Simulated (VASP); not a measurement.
# AgI (P4/nmm) in VASP: further runs

Runs on AgI. Level: PBE. Tasks: electric field gradients.

Program: VASP 6.6.1. These are calculated values, not measurements. Logs are shortened: lines on timing, memory, paths and dates and some standing lists are left out, and cuts for length are marked.

**1. The cell of the first run**

The structure is tetragonal, space group P4/nmm (No. 129). Conventional cell: a = 4.471 Å, b = 4.471 Å, c = 6.645 Å, α = 90.00°, β = 90.00°, γ = 90.00°. Within 3.8 Å of Ag (site symmetry -4m2) lie 4 I at 2.91 Å and 4 Ag at 3.16 Å. I (site symmetry 4mm) has 4 Ag at 2.91 Å within 3.8 Å.

**2. Electric field gradients, PBE**

INCAR

```
PREC = Accurate
ENCUT = 520
EDIFF = 1E-8
ISMEAR = -1
SIGMA = 0.02
LREAL = F
LASPH = T
NELM = 100
ALGO = Normal
ISIF = 2
LWAVE = F
LCHARG = F
GGA = PE
LEFG = T
NBANDS = 26
```

KPOINTS

```
Automatic mesh
0
Gamma
  6 6 4
```

POSCAR

```
AgI
1.0
    4.4713877300      0.0000000000      0.0000000000
    0.0000000000      4.4713877300      0.0000000000
    0.0000000000      0.0000000000      6.6454011000
Ag I
2 2
Direct
    0.0000000000      0.0000000000      0.0000000000
    0.5000000000      0.5000000000      0.0000000000
    0.0000000000      0.5000000000      0.7208167600
    0.5000000000      0.0000000000      0.2791832400
```

Potentials or basis: VASP PAW PBE potentials, release 64 (Ag, I).

Run with:

```bash
$ cat potpaw_PBE.64/Ag/POTCAR potpaw_PBE.64/I/POTCAR > POTCAR
$ mpirun -np 1 vasp_std > vasp.out
```

OUTCAR:

```text
PREC = Accurate
   ENCUT = 520
   EDIFF = 1E-8
   ISMEAR = -1
   LREAL = F
   LASPH = T
   NELM = 100
   ISIF = 2
   GGA = PE

 ion  position               nearest neighbor table
   1  0.000  0.000  0.000-   3 2.91   4 2.91   3 2.91   4 2.91   2 3.16   2 3.16   2 3.16   2 3.16

   2  0.500  0.500  0.000-   3 2.91   4 2.91   4 2.91   3 2.91   1 3.16   1 3.16   1 3.16   1 3.16

   3  0.000  0.500  0.721-   1 2.91   2 2.91   1 2.91   2 2.91
   4  0.500  0.000  0.279-   1 2.91   2 2.91   2 2.91   1 2.91

  LATTYP: Found a simple tetragonal cell.
 ALAT       =     4.4713877300
 C/A-ratio  =     1.4862055141

  Lattice vectors:

 A1 = (   4.4713877300,   0.0000000000,   0.0000000000)
 A2 = (   0.0000000000,   4.4713877300,   0.0000000000)
 A3 = (   0.0000000000,   0.0000000000,   6.6454011000)

Analysis of symmetry for initial positions (statically):
=====================================================================
 Subroutine PRICEL returns:
 Original cell was already a primitive cell.

 Routine SETGRP: Setting up the symmetry group for a
 simple tetragonal supercell.

 Subroutine GETGRP returns: Found 16 space group operations
 (whereof  8 operations were pure point group operations)
 out of a pool of 16 trial point group operations.

The static configuration has the point symmetry D_2d.
 The point group associated with its full space group is D_4h.

Analysis of symmetry for dynamics (positions and initial velocities):
=====================================================================
 Subroutine PRICEL returns:
 Original cell was already a primitive cell.

 Routine SETGRP: Setting up the symmetry group for a
 simple tetragonal supercell.

 Subroutine GETGRP returns: Found 16 space group operations
 (whereof  8 operations were pure point group operations)
 out of a pool of 16 trial point group operations.

The dynamic configuration has the point symmetry D_2d.
 The point group associated with its full space group is D_4h.

 Subroutine INISYM returns: Found 16 space group operations
 (whereof  8 operations are pure point group operations),
 and found     1 'primitive' translations

[... 139 lines left out ...]
  ---------------------------------------------------
  ext. energy  EPLUGINS =         0.00000000
  ---------------------------------------------------
  free energy    TOTEN  =        -9.47016247 eV

  energy without entropy =       -9.47016247  energy(sigma->0) =       -9.47016247

 E-fermi :   3.6613     XC(G=0):  -8.6279

 val. band max:        3.2085449863   @ k =   0.0000   0.0000   0.0000
 cond. band min:       4.6859088490   @ k =   0.0000   0.0000   0.0000
 fundamental gap:      1.4773638627
 Fermi energy:         3.6612775744

 k-point     1 :       0.0000    0.0000    0.0000
  band No.  band energies     occupation
      1      -9.3382      2.00000
      2      -8.9128      2.00000
      3      -1.5176      2.00000
      4      -1.0477      2.00000
      5      -0.8895      2.00000
      6      -0.8895      2.00000
[... 685 lines left out ...]
     25      11.4242      0.00000
     26      11.4242      0.00000

 [... further k-points ...]
[... 5 lines left out ...]
  --------------------------------------------------------------------------------------
  -------------------------------------------------------------------------------------
  Total        0.5330461      0.5330461      0.4891871      0.0000000      0.0000000      0.0000000
  in kB        6.4279058      6.4279058      5.8990184      0.0000000      0.0000000      0.0000000
  external PRESSURE =       6.2516100 kB  Pullay stress =       0.0000000 kB

 VOLUME and BASIS-vectors are now :
 -----------------------------------------------------------------------------
  energy-cutoff  :      520.00
  volume of cell :      132.86
      direct lattice vectors                 reciprocal lattice vectors
     4.471387730  0.000000000  0.000000000     0.223644215  0.000000000  0.000000000
     0.000000000  4.471387730  0.000000000     0.000000000  0.223644215  0.000000000
     0.000000000  0.000000000  6.645401100     0.000000000  0.000000000  0.150480006

 POSITION                                       TOTAL-FORCE (eV/Angst)
 -----------------------------------------------------------------------------------
      0.00000      0.00000      0.00000         0.000000     -0.000000      0.000000
      2.23569      2.23569      0.00000        -0.000000      0.000000      0.000000
      0.00000      2.23569      4.79012        -0.000000      0.000000      0.003423
      2.23569      0.00000      1.85528         0.000000     -0.000000     -0.003423
 -----------------------------------------------------------------------------------
    total drift:                                0.000000      0.000000     -0.000000

  FREE ENERGIE OF THE ION-ELECTRON SYSTEM (eV)
  ---------------------------------------------------
  free  energy   TOTEN  =        -9.4701624663 eV

  energy  without entropy=       -9.4701624663  energy(sigma->0) =       -9.47016247

 Electric field gradients (V/A^2)
---------------------------------------------------------------------
 ion       V_xx      V_yy      V_zz      V_xy      V_xz      V_yz
---------------------------------------------------------------------
   1       4.875     4.875    -9.750     0.000    -0.000    -0.000
   2       4.875     4.875    -9.750     0.000    -0.000     0.000
   3     -76.625   -76.625   153.249     0.000     0.000     0.000
   4     -76.625   -76.625   153.249    -0.000    -0.000     0.000
---------------------------------------------------------------------

 Electric field gradients after diagonalization (V/A^2)
 (convention: |V_zz| > |V_xx| > |V_yy|)
----------------------------------------------------------------------
 ion       V_xx      V_yy      V_zz     asymmetry (V_yy - V_xx)/ V_zz
----------------------------------------------------------------------
   1       4.875     4.875    -9.750       0.000
   2       4.875     4.875    -9.750       0.000
   3     -76.625   -76.625   153.249       0.000
   4     -76.625   -76.625   153.249       0.000
----------------------------------------------------------------------

           NMR quadrupolar parameters

 Cq : quadrupolar parameter    Cq=e*Q*V_zz/h
 eta: asymmetry parameters     (V_yy - V_xx)/ V_zz
 Q  : nuclear electric quadrupole moment in mb (millibarn)
----------------------------------------------------------------------
 ion       Cq(MHz)       eta       Q (mb)
----------------------------------------------------------------------
   1      -0.024       0.000       1.000
   2      -0.024       0.000       1.000
   3       0.371       0.000       1.000
   4       0.371       0.000       1.000
----------------------------------------------------------------------
```

OSZICAR:

```text
N       E                     dE             d eps       ncg     rms          rms(c)
DAV:   1     0.206050860867E+03    0.20605E+03   -0.15630E+04  1576   0.119E+03
DAV:   2     0.543354407944E+00   -0.20551E+03   -0.19788E+03  1758   0.241E+02
DAV:   3    -0.952816263760E+01   -0.10072E+02   -0.10001E+02  1840   0.521E+01
DAV:   4    -0.970819314977E+01   -0.18003E+00   -0.17996E+00  2048   0.686E+00
DAV:   5    -0.970969021249E+01   -0.14971E-02   -0.14970E-02  1826   0.687E-01    0.773E+00
DAV:   6    -0.946772124665E+01    0.24197E+00   -0.80998E-01  1684   0.105E+01    0.594E+00
DAV:   7    -0.947133787260E+01   -0.36166E-02   -0.17399E-01  1656   0.190E+00    0.257E+00
DAV:   8    -0.947000277571E+01    0.13351E-02   -0.90831E-03  1694   0.970E-01    0.388E-01
DAV:   9    -0.947005649780E+01   -0.53722E-04   -0.24261E-03  1704   0.515E-01    0.581E-02
DAV:  10    -0.947010896745E+01   -0.52470E-04   -0.13177E-04  1730   0.914E-02    0.481E-02
DAV:  11    -0.947016567022E+01   -0.56703E-04   -0.10007E-04  1612   0.714E-02    0.237E-02
DAV:  12    -0.947016140817E+01    0.42620E-05   -0.14366E-05  1822   0.416E-02    0.115E-02
DAV:  13    -0.947016225773E+01   -0.84956E-06   -0.43959E-06  1628   0.911E-03    0.241E-03
DAV:  14    -0.947016238924E+01   -0.13151E-06   -0.30070E-07  1728   0.281E-03    0.181E-03
DAV:  15    -0.947016242915E+01   -0.39915E-07   -0.48730E-08  1688   0.115E-03    0.687E-04
DAV:  16    -0.947016245038E+01   -0.21229E-07   -0.29870E-08  1592   0.836E-04    0.377E-04
DAV:  17    -0.947016246151E+01   -0.11124E-07   -0.99025E-10  1232   0.236E-04    0.868E-05
DAV:  18    -0.947016246630E+01   -0.47876E-08   -0.31712E-10   858   0.109E-04
   1 F= -.94701625E+01 E0= -.94701625E+01  d E =-.220003E-11
```

Run time: 83 s. Hardware: 1 thread of Intel Xeon Platinum 8488C (Sapphire Rapids), shared host; peak memory 0.28 GiB.

What came out:

| Property | Result |
| --- | --- |
| Free energy | -9.4702 eV |
| Pressure | 0.6 GPa |
| Largest force | 0.003 eV/Å |
| Band gap on the k mesh | 1.48 eV |
| Largest electric field gradient by atom | Ag -9.8; I +153.2 V/Å² |

Forces in eV/Å, atoms in the order of the input:
```
Ag   0.000  0.000  0.000
Ag   0.000  0.000  0.000
I    0.000  0.000  0.003
I    0.000  0.000 -0.003
```

Electric field gradients, principal values (V/Å²):
```
atom    least   middle  greatest (by size)
1 Ag    4.875    4.875              -9.750
2 Ag    4.875    4.875              -9.750
 3 I  -76.625  -76.625             153.249
 4 I  -76.625  -76.625             153.249
```

Caveat: without QUAD_EFG the Cq values of the log hold for a quadrupole moment of 1 mb, not for the nuclei; spin-orbit coupling is left out, which moves the levels of the heavy elements; this functional lacks dispersion, which binds the layers, so the pressure and a relaxed spacing across them are unreliable.

**3. Electric field gradients, PBE**

INCAR

```
SYSTEM = AgI
  PREC = Accurate
  ENCUT = 520
  EDIFF = 1E-8
  ISMEAR = 0
  SIGMA = 0.01
  LREAL = Auto
  LASPH = .True.
  NELM = 100
  ALGO = Fast
  ISIF = 2
  LWAVE = .False.
  LCHARG = .False.
  GGA = PE
  LEFG = .True.
  NBANDS = 86
```

KPOINTS

```
Automatic mesh
0
Gamma
  2 2 3
  0 0 0
```

POSCAR

```
AgI
1.0
    8.9427754600      0.0000000000      0.0000000000
    0.0000000000      8.9427754600      0.0000000000
    0.0000000000      0.0000000000      6.6454011000
Ag I
8 8
Direct
    0.0000000000      0.0000000000      0.0000000000
    0.0000000000      0.5000000000      0.0000000000
    0.5000000000      0.0000000000      0.0000000000
    0.5000000000      0.5000000000      0.0000000000
    0.2500000000      0.2500000000      0.0000000000
    0.2500000000      0.7500000000      0.0000000000
    0.7500000000      0.2500000000      0.0000000000
    0.7500000000      0.7500000000      0.0000000000
    0.0000000000      0.2500000000      0.7208167600
    0.0000000000      0.7500000000      0.7208167600
    0.5000000000      0.2500000000      0.7208167600
    0.5000000000      0.7500000000      0.7208167600
    0.2500000000      0.0000000000      0.2791832400
    0.2500000000      0.5000000000      0.2791832400
    0.7500000000      0.0000000000      0.2791832400
    0.7500000000      0.5000000000      0.2791832400
```

Potentials or basis: VASP PAW PBE potentials, release 64 (Ag, I).

Run with:

```bash
$ cat potpaw_PBE.64/Ag/POTCAR potpaw_PBE.64/I/POTCAR > POTCAR
$ mpirun -np 1 vasp_std > vasp.out
```

OUTCAR:

```text
SYSTEM = AgI
   PREC = Accurate
   ENCUT = 520
   EDIFF = 1E-8
   ISMEAR = 0
   LREAL = Auto
   LASPH = .True.
   NELM = 100
   ISIF = 2
   GGA = PE

 ion  position               nearest neighbor table
   1  0.000  0.000  0.000-   9 2.91  10 2.91  13 2.91  15 2.91   5 3.16   6 3.16   7 3.16   8 3.16

   2  0.000  0.500  0.000-   9 2.91  10 2.91  14 2.91  16 2.91   5 3.16   6 3.16   7 3.16   8 3.16

   3  0.500  0.000  0.000-  11 2.91  12 2.91  13 2.91  15 2.91   5 3.16   6 3.16   7 3.16   8 3.16
[... 26 lines left out ...]
 A1 = (   8.9427754600,   0.0000000000,   0.0000000000)
 A2 = (   0.0000000000,   8.9427754600,   0.0000000000)
 A3 = (   0.0000000000,   0.0000000000,   6.6454011000)

Analysis of symmetry for initial positions (statically):
[... 781 lines left out ...]

 Electric field gradients after diagonalization (V/A^2)
 (convention: |V_zz| > |V_xx| > |V_yy|)
----------------------------------------------------------------------
 ion       V_xx      V_yy      V_zz     asymmetry (V_yy - V_xx)/ V_zz
----------------------------------------------------------------------
   1       4.577     4.577    -9.153       0.000
   2       4.577     4.577    -9.153       0.000
   3       4.577     4.577    -9.153       0.000
   4       4.577     4.577    -9.153       0.000
   5       4.577     4.577    -9.153       0.000
   6       4.577     4.577    -9.153       0.000
[... 8 lines left out ...]
  15     -79.904   -79.904   159.808       0.000
  16     -79.904   -79.904   159.808       0.000
----------------------------------------------------------------------

           NMR quadrupolar parameters

 Cq : quadrupolar parameter    Cq=e*Q*V_zz/h
 eta: asymmetry parameters     (V_yy - V_xx)/ V_zz
 Q  : nuclear electric quadrupole moment in mb (millibarn)
----------------------------------------------------------------------
 ion       Cq(MHz)       eta       Q (mb)
----------------------------------------------------------------------
   1      -0.022       0.000       1.000
   2      -0.022       0.000       1.000
   3      -0.022       0.000       1.000
   4      -0.022       0.000       1.000
   5      -0.022       0.000       1.000
   6      -0.022       0.000       1.000
[... 8 lines left out ...]
  15       0.386       0.000       1.000
  16       0.386       0.000       1.000
----------------------------------------------------------------------
```

stdout:

```text
POSCAR found type information on POSCAR AgI
 POSCAR found :  2 types and      16 ions
 scaLAPACK will be used
 LDA part: xc-table for (Slater+PW92), standard interpolation
 POSCAR, INCAR and KPOINTS ok, starting setup
 FFT: planning ... GRIDC
 FFT: planning ... GRID_SOFT
 FFT: planning ... GRID
 WAVECAR not read
 entering main loop
WARNING in EDDRMM: call to ZHEGV failed, returncode =   8  4     85
WARNING in EDDRMM: call to ZHEGV failed, returncode =   8  4     85
WARNING in EDDRMM: call to ZHEGV failed, returncode =   8  4     85
ion   1

ion   2

ion   3

ion   4

ion   5

ion   6

ion   7

ion   8

ion   9

ion  10

ion  11

ion  12

ion  13

ion  14

ion  15

ion  16
```

Run time: 8.3 min. Hardware: 1 thread of Intel Xeon Platinum 8488C (Sapphire Rapids), shared host; peak memory 0.6 GiB.

What came out:

- Free energy: -37.8401 eV
- Pressure: 0.7 GPa
- Band gap on the k mesh: 1.48 eV
- Largest electric field gradient by atom: Ag -9.2; I +159.8 V/Å²

Forces on the atoms (eV/Å):
```
Ag   0.000  0.000  0.000
Ag   0.000  0.000  0.000
Ag   0.000  0.000  0.000
Ag   0.000  0.000  0.000
Ag   0.000  0.000  0.000
Ag   0.000  0.000  0.000
Ag   0.000  0.000  0.000
Ag   0.000  0.000  0.000
I    0.000  0.000  0.002
I    0.000  0.000  0.002
I    0.000  0.000  0.002
I    0.000  0.000  0.002
I    0.000  0.000 -0.002
I    0.000  0.000 -0.002
I    0.000  0.000 -0.002
I    0.000  0.000 -0.002
```

Levels at points of the mesh, in eV from the valence-band top:
| k point | band 68 | band 69 | band 70 | band 71 | band 72 | band 73 | band 74 | band 75 | band 76 | band 77 |
| --- | --- | --- | --- | --- | --- | --- | --- | --- | --- | --- |
| (0.00, 0.00, 0.00) | -0.54 | -0.54 | -0.54 | 0.00 | 0.00 | 1.48 | 3.36 | 3.36 | 3.50 | 3.50 |
| (0.50, 0.00, 0.00) | -0.92 | -0.79 | -0.79 | -0.13 | -0.13 | 2.55 | 2.55 | 3.55 | 3.55 | 3.55 |
| (0.50, 0.50, 0.00) | -0.89 | -0.84 | -0.84 | -0.84 | -0.84 | 3.13 | 3.13 | 3.13 | 3.13 | 3.71 |

Electric field gradients, principal values (V/Å²):
```tsv
atom	least	middle	greatest (by size)
1 Ag	4.577	4.577	-9.153
2 Ag	4.577	4.577	-9.153
3 Ag	4.577	4.577	-9.153
4 Ag	4.577	4.577	-9.153
5 Ag	4.577	4.577	-9.153
6 Ag	4.577	4.577	-9.153
7 Ag	4.577	4.577	-9.153
8 Ag	4.577	4.577	-9.153
9 I	-79.904	-79.904	159.808
10 I	-79.904	-79.904	159.808
11 I	-79.904	-79.904	159.808
12 I	-79.904	-79.904	159.808
13 I	-79.904	-79.904	159.808
14 I	-79.904	-79.904	159.808
15 I	-79.904	-79.904	159.808
16 I	-79.904	-79.904	159.808
```

Caveat: without QUAD_EFG the Cq values of the log hold for a quadrupole moment of 1 mb, not for the nuclei; spin-orbit coupling is left out, which moves the levels of the heavy elements; this functional lacks dispersion, which binds the layers, so the pressure and a relaxed spacing across them are unreliable.
